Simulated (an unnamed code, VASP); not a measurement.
**Two plane-wave programs on SnSe**

```
Sn Se
1.0
    -2.14427    2.14427    3.04685
     2.14427   -2.14427    3.04685
     2.14427    2.14427   -3.04685
Sn Se
1 1
Direct
  0.26179 0.26179 0.00000
  0.73821 0.73821 0.00000
```

Alike in both runs: functional PBE; k mesh 12 × 12 × 12; no spin polarisation.

The unnamed code relaxed the structure, and its values are those at the end. VASP's run is a single point on that final structure, the one shown.

|  | VASP | unnamed code |
| --- | --- | --- |
| version | VASP 6.6.1 | unnamed code |
| potentials or method | VASP PAW PBE potentials, release 64 (Sn_d, Se) | scalar-relativistic, plane waves, PAW |
| plane-wave cutoff (eV) | 520 | 420 |
| occupations | gaussian, width 0.01 eV | fixed |
| valence electrons in the cell | 20 | 30 |

|  | VASP | unnamed code | unnamed code less VASP |
| --- | --- | --- | --- |
| gap on the k mesh at the Fermi level (eV) | 0.46 | 0.46 | -0.002 |
| least direct gap on the mesh (eV) | 0.49 | 0.49 | 0.000 |
| pressure (GPa) | 0.0 | 0.0 | +0.01 |

VASP's potentials hold 20 valence electrons a cell and the unnamed code's 30, so a difference there can come from the potentials and not from the codes.

Cost of the runs:

- unnamed code: 55 s of wall time on 1 thread of an Arm Neoverse V1, started by `dft run input.yaml --threads 1 --pin off --max-ram 2560MiB --backend cpu --events-out ev --progress --plain --runs-dir out`.

Each time is that of a single run on a shared host, so it is rough. The unnamed code's time covers its whole relaxation, of 3 steps. The unnamed code was a development build.
